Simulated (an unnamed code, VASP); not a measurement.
# MoS2 in VASP and in the unnamed code

INCAR

```
SYSTEM = MoS2
ALGO = Normal ; DIPOL = 0.5 0.5 0.299
EDIFF = 1E-6 ; ENCUT = 400
GGA = PE ; GGA_COMPAT = .FALSE.
IDIPOL = 3 ; ISIF = 2
ISMEAR = 0 ; LASPH = .TRUE.
LCHARG = .FALSE. ; LDIPOL = .TRUE.
LREAL = .FALSE. ; LWAVE = .FALSE.
NBANDS = 20 ; NELM = 120
NELMDL = -8 ; PREC = Accurate
SIGMA = 0.001
```

File KPOINTS:

```
k-points
0
G
  6 6 1
  0 0 0
```

Contents of POSCAR:

```
MoS2
1.0
    3.2137650104      0.0000000000      0.0000000000
   -1.6068825052      2.7832021408      0.0000000000
    0.0000000000      0.0000000000     30.1028110312
Mo S
1 2
Direct
    0.0000000000      0.0000000000      0.2989754010
    0.3333333333      0.6666666667      0.3506585513
    0.6666666667      0.3333333333      0.2472922507
```

Input for the unnamed code:

```yaml
crystal:
  lattice:
    - [3.2137650104, 0.0, 0.0]
    - [-1.6068825052, 2.7832021408, 0.0]
    - [0.0, 0.0, 30.1028110312]
  atoms:
    - { symbol: Mo, position: [0.0, 0.0, 0.298975401] }
    - { symbol: S, position: [0.3333333333, 0.6666666667, 0.3506585513] }
    - { symbol: S, position: [0.6666666667, 0.3333333333, 0.2472922507] }
  periodic: [true, true, false]
kpoints:
  mp_grid: { grid: [6, 6, 1] }
hamiltonian:
  xc: pbe
scf:
  occupations: { method: gaussian, width: 0.001 }
  n_extra_bands: 4
output:
  forces: true
  stress: true
  eigenvalues: true
```

Alike in both runs: task single point; functional PBE; k mesh 6 × 6 × 1; occupations gaussian, width 0.001 eV; no spin polarisation.

|  | VASP | unnamed code |
| --- | --- | --- |
| version | VASP 6.6.1 | unnamed code |
| potentials or method | VASP PAW PBE potentials, release 64 (Mo_sv, S) | plane waves |
| plane-wave cutoff (eV) | 400 | 420 |
| valence electrons in the cell | 26 | 26 |

|  | VASP | unnamed code | unnamed code less VASP |
| --- | --- | --- | --- |
| rms of the force components (eV/Å) | 0.106 | 0.109 | +0.0021 |

Atom by atom the forces differ by 0.002 eV/Å (rms over components).

The k mesh is coarse, so the values compare programs but aren't converged.

Run times:

- unnamed code: 1.2 s of wall time on 4 threads of an Arm Neoverse V1, started by `dft run input.yaml --threads 4 --pin off --max-ram 4608MiB --backend cpu --events-out ev --progress --plain --runs-dir out`.

Each run was timed once on a shared host, so it is rough. A time includes anything else that the run computed. The unnamed code was a development build.
